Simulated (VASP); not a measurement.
Write the native input for VASP 6.6.1 that does the following.

```yaml
Task: single point
Functional: BLYP
Potentials_or_basis: VASP PAW PBE potentials, release 64 (Ni)
Cutoff: 600 eV
k_mesh: 15 × 15 × 15
Occupations: fermi-dirac, width 0.1 eV
Spin: no spin polarisation
Dipole_correction: no
Further_INCAR_settings: ALGO = Normal; EDIFF = 1e-06; NBANDS = 11
```

The structure of Ni lies in POSCAR:

```
Ni
1.0
    2.3980837605      0.0000000000      0.0000000000
    0.0000000000      2.3980837605      0.0000000000
    0.0000000000      0.0000000000      2.3980837605
Ni
1
Direct
    0.0000000000      0.0000000000      0.0000000000
```

This isn't the form of Ni at room conditions, which is fcc.

These files were run (other wordings do the same):

INCAR

```
PREC = Accurate
ENCUT = 600
EDIFF = 1E-6
ISMEAR = -1
SIGMA = 0.1
LREAL = F
LASPH = T
NELM = 120
ALGO = Normal
ISIF = 2
LWAVE = F
LCHARG = T
GGA = B5
ALDAX = 1.0
AGGAX = 1.0
AGGAC = 1.0
ALDAC = 0.0
LELF = T
LVHAR = T
NBANDS = 11
GGA_COMPAT = F
```

KPOINTS

```
Automatic mesh
0
Gamma
  15 15 15
```

Potentials or basis: VASP PAW PBE potentials, release 64 (Ni).

Command:

```bash
$ cat potpaw_PBE.64/Ni/POTCAR > POTCAR
$ mpirun -np 1 vasp_std > vasp.out
```

Results of the run:

```
Pressure               : -4.4 GPa
Band gap on the k mesh : zero (bands 5 and 6 overlap by 1.05 eV)
```

Caveat: the cell stands under tension; the PAW data sets were made with another functional, which shifts forces and pressure a little; the run has no spin polarisation.

It took 12 s on 1 thread of Intel(R) Xeon(R) Platinum 8375C CPU @ 2.90GHz (Ice Lake) (shared host), peak memory 0.13 GiB.
